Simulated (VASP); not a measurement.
## CrO2: single point with PBE

CrO2:

```
Cr O
1.0
     4.44805    0.00000    0.00000
     0.00000    4.52924    0.00000
     0.00000    0.00000    2.98596
Cr O
2 4
Direct
  0.50000 0.50000 0.50000
  0.00000 0.00000 0.00000
  0.79297 0.18982 0.50000
  0.20703 0.81018 0.50000
  0.70703 0.68982 0.00000
  0.29297 0.31018 0.00000
```

```json
{
 "Program": "VASP 6.6.1",
 "Task": "single point",
 "Functional": "PBE",
 "Potentials or basis": "VASP PAW PBE potentials, release 64 (Cr_pv, O)",
 "Cutoff": "520 eV",
 "k mesh": "8 × 8 × 12",
 "Occupations": "gaussian, width 0.1 eV",
 "Spin": "no spin polarisation",
 "Dipole correction": "no",
 "Further INCAR settings": "ALGO = Normal; EDIFF = 1e-07; NBANDS = 33"
}
```

| Quantity | Value |
| --- | --- |
| Pressure | -15.8 GPa |
| Largest force | 0.154 eV/Å |
| Band gap on the k mesh | zero (bands 24 and 25 overlap by 0.55 eV) |

Forces in eV/Å, atoms in the order of the input:
```
Cr   0.000  0.000  0.000
Cr   0.000  0.000  0.000
O   -0.027  0.151  0.000
O    0.027 -0.151  0.000
O    0.027  0.151  0.000
O   -0.027 -0.151  0.000
```

Stress tensor (GPa, compression positive):
```
 -8.37   0.00   0.00
  0.00  -8.88   0.00
  0.00   0.00 -30.08
```

Levels at points of the mesh, in eV from the Fermi level:
```csv
k point,band 22,band 23,band 24,band 25,band 26,band 27
"(0.00, 0.00, 0.00)",-1.14,-0.65,-0.45,-0.38,-0.37,-0.35
"(0.50, 0.00, 0.00)",-1.82,-0.09,-0.09,0.25,0.25,0.80
"(0.00, 0.50, 0.00)",-1.89,-0.09,-0.09,0.26,0.26,0.79
"(0.50, 0.50, 0.00)",-2.39,-0.65,-0.65,-0.35,-0.35,1.17
"(0.00, 0.00, 0.50)",-2.76,0.08,0.08,0.48,0.48,1.06
"(0.50, 0.00, 0.50)",-2.06,-0.59,-0.59,0.09,0.09,1.15
"(0.00, 0.50, 0.50)",-2.24,-0.64,-0.64,0.09,0.09,1.28
"(0.50, 0.50, 0.50)",-1.86,0.11,0.11,0.20,0.20,0.51
```

Wall time 2.3 min on 1 thread of Intel(R) Xeon(R) 6975P-C (Granite Rapids), on a shared host, peak memory 0.37 GiB.

Caveat: the stress differs along the axes, from -30 to -8 GPa; the run has no spin polarisation; semilocal functionals often make such compounds metallic where correlation or magnetic order opens a gap, which also shifts bond lengths. Spin polarisation is off, so any magnetic state and its effect on volume and gap are missing.
